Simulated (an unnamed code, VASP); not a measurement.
## One calculation of Ta17N18, two programs

File INCAR:

```
  PREC = Accurate
  ENCUT = 520
  EDIFF = 1E-6
  ISMEAR = 1
  SIGMA = 0.1
  LREAL = Auto
  LASPH = True
  NELM = 120
  ALGO = Normal
  ISIF = 2
  LWAVE = False
  LCHARG = False
  GGA = PS
  NBANDS = 162
  GGA_COMPAT = False
```

Contents of KPOINTS:

```
regular mesh
0
Gamma
  2 2 2
```

The input POSCAR:

```
Ta17N18
1.0
    7.7675072900      4.4845723700      0.0000000000
   -7.7675072400      4.4845724600      0.0000000000
    0.0000000000      0.0000000000      5.7917586500
Ta N
17 18
Direct
    0.0079892800      0.0086614000      0.0039689200
    0.3347007100      0.6586188900      0.0039820600
    0.6587508800      0.3325298200      0.0031838000
    0.0009746800      0.6682608300      0.2493887300
    0.6669127500      0.0011521700      0.2493857200
   -0.0045371500      0.3332286900      0.2493888700
    0.3340989800     -0.0025905700      0.2493891400
    0.6719741400      0.6720095900      0.2493885300
    0.0079862300      0.0086607200      0.4947964300
    0.3347042100      0.6586251200      0.4947862200
    0.6587497000      0.3325246200      0.4956031100
    0.0006147600      0.6676673500      0.7493888500
    0.3354099800      0.3305577700      1.2493908400
    0.6670167500      0.0015423500      0.7493880000
    0.0007207300      0.3296835700      0.7493882100
    0.3370339100      0.0055282100      0.7493895300
    0.6638820700      0.6671282600      0.7493890300
    0.1336118800      0.8697081300     -0.0047531700
    0.4759651100      0.5445228200      0.0062997200
    0.7950798400      0.2043883000     -0.0009114100
    0.0700715200      0.5346536500     -0.0042178000
    0.4007206600      0.1975662500      0.0048410100
    0.7436039900      0.8733674500     -0.0013712700
    0.1228383700      0.2639270700      0.0066916200
    0.4619279400      0.9224004100     -0.0008612100
    0.7984452800      0.5952590700     -0.0039206500
    0.1336105700      0.8697071700      0.5035269200
    0.4759661800      0.5445222200      0.4924793500
    0.7950803600      0.2043868200      0.4996831400
    0.0700745300      0.5346565900      0.5029932000
    0.4007173600      0.1975625700      0.4939425700
    0.7436026400      0.8733662700      0.5001447000
    0.1228389000      0.2639292700      0.4920838200
    0.4619299700      0.9224015100      0.4996354600
    0.7984449000      0.5952541300      0.5026950300
```

Input for the unnamed code:

```yaml
crystal:
  lattice:
    - [7.76750729, 4.48457237, 0.0]
    - [-7.76750724, 4.48457246, 0.0]
    - [0.0, 0.0, 5.79175865]
  atoms:
    - { symbol: Ta, position: [0.00798928, 0.0086614, 0.00396892] }
    - { symbol: Ta, position: [0.33470071, 0.65861889, 0.00398206] }
    - { symbol: Ta, position: [0.65875088, 0.33252982, 0.0031838] }
    - { symbol: Ta, position: [0.00097468, 0.66826083, 0.24938873] }
    - { symbol: Ta, position: [0.66691275, 0.00115217, 0.24938572] }
    - { symbol: Ta, position: [-0.00453715, 0.33322869, 0.24938887] }
    - { symbol: Ta, position: [0.33409898, -0.00259057, 0.24938914] }
    - { symbol: Ta, position: [0.67197414, 0.67200959, 0.24938853] }
    - { symbol: "N", position: [0.13361188, 0.86970813, -0.00475317] }
    - { symbol: "N", position: [0.47596511, 0.54452282, 0.00629972] }
    - { symbol: "N", position: [0.79507984, 0.2043883, -0.00091141] }
    - { symbol: "N", position: [0.07007152, 0.53465365, -0.0042178] }
    - { symbol: "N", position: [0.40072066, 0.19756625, 0.00484101] }
    - { symbol: "N", position: [0.74360399, 0.87336745, -0.00137127] }
    - { symbol: "N", position: [0.12283837, 0.26392707, 0.00669162] }
    - { symbol: "N", position: [0.46192794, 0.92240041, -0.00086121] }
    - { symbol: "N", position: [0.79844528, 0.59525907, -0.00392065] }
    - { symbol: Ta, position: [0.00798623, 0.00866072, 0.49479643] }
    - { symbol: Ta, position: [0.33470421, 0.65862512, 0.49478622] }
    - { symbol: Ta, position: [0.6587497, 0.33252462, 0.49560311] }
    - { symbol: Ta, position: [0.00061476, 0.66766735, 0.74938885] }
    - { symbol: Ta, position: [0.33540998, 0.33055777, 1.24939084] }
    - { symbol: Ta, position: [0.66701675, 0.00154235, 0.749388] }
    - { symbol: Ta, position: [0.00072073, 0.32968357, 0.74938821] }
    - { symbol: Ta, position: [0.33703391, 0.00552821, 0.74938953] }
    - { symbol: Ta, position: [0.66388207, 0.66712826, 0.74938903] }
    - { symbol: "N", position: [0.13361057, 0.86970717, 0.50352692] }
    - { symbol: "N", position: [0.47596618, 0.54452222, 0.49247935] }
    - { symbol: "N", position: [0.79508036, 0.20438682, 0.49968314] }
    - { symbol: "N", position: [0.07007453, 0.53465659, 0.5029932] }
    - { symbol: "N", position: [0.40071736, 0.19756257, 0.49394257] }
    - { symbol: "N", position: [0.74360264, 0.87336627, 0.5001447] }
    - { symbol: "N", position: [0.1228389, 0.26392927, 0.49208382] }
    - { symbol: "N", position: [0.46192997, 0.92240151, 0.49963546] }
    - { symbol: "N", position: [0.7984449, 0.59525413, 0.50269503] }
basis:
  ecutwfc: 420
  xc_grid: 2
hamiltonian:
  xc: pbesol
  pseudopotentials: { kind: paw, paw: { folder: soft_1 } }
kpoints:
  mp_grid: { grid: [2, 2, 2] }
scf:
  occupations: { method: methfessel_paxton, width: 0.1 }
  max_iter: 190
output:
  forces: true
  eigenvalues: true
checkpoint:
  write: "../q0.end.mesh.run"
  compress: false
  write_wavefunctions: false
  write_every: 100000
```

Alike in both runs: task single point; functional PBEsol; k mesh 2 × 2 × 2; occupations methfessel-paxton of order 1, width 0.1 eV; no spin polarisation.

```csv
,VASP,unnamed code
version,VASP 6.6.1,unnamed code
potentials or method,"VASP PAW PBE potentials, release 64 (Ta_pv, N)",plane-wave PAW DFT
plane-wave cutoff (eV),520,420
valence electrons in the cell,277,311
```

The unnamed code gave:

| Quantity | Value |
| --- | --- |
| rms of the force components (eV/Å) | 0.233 |

Question: Which values does VASP return?

Answer: rms of the force components (eV/Å): 0.237.

VASP's potentials were made for PBE, not for PBEsol, and the unnamed code warns of the same on its side. VASP's potentials hold 277 valence electrons a cell and the unnamed code's 311, so a difference there can come from the potentials and not from the codes. The unnamed code's warnings: structure snapped to symmetry.

The k mesh is coarse, so the values compare programs but aren't converged. Spin-orbit coupling is off throughout.

Time and hardware:

|  | unnamed code | VASP |
| --- | --- | --- |
| wall time | 7.2 s | not given |
| run on | 8 threads | 1 core |
| processor | Intel Xeon Platinum 8259CL (Skylake/Cascade Lake) | Intel Xeon 8259CL |
| launch command | `dft run input.yaml --threads 8 --pin off --max-ram 18841MiB --backend cpu --events-out ev --progress --plain --runs-dir out` | `mpirun -np 1 vasp_std > vasp.out` |

Each time is that of a single run on a host shared with other jobs, which can slow it. A time includes anything else that the run computed. The unnamed code was a development build. These times show the scale of the cost.
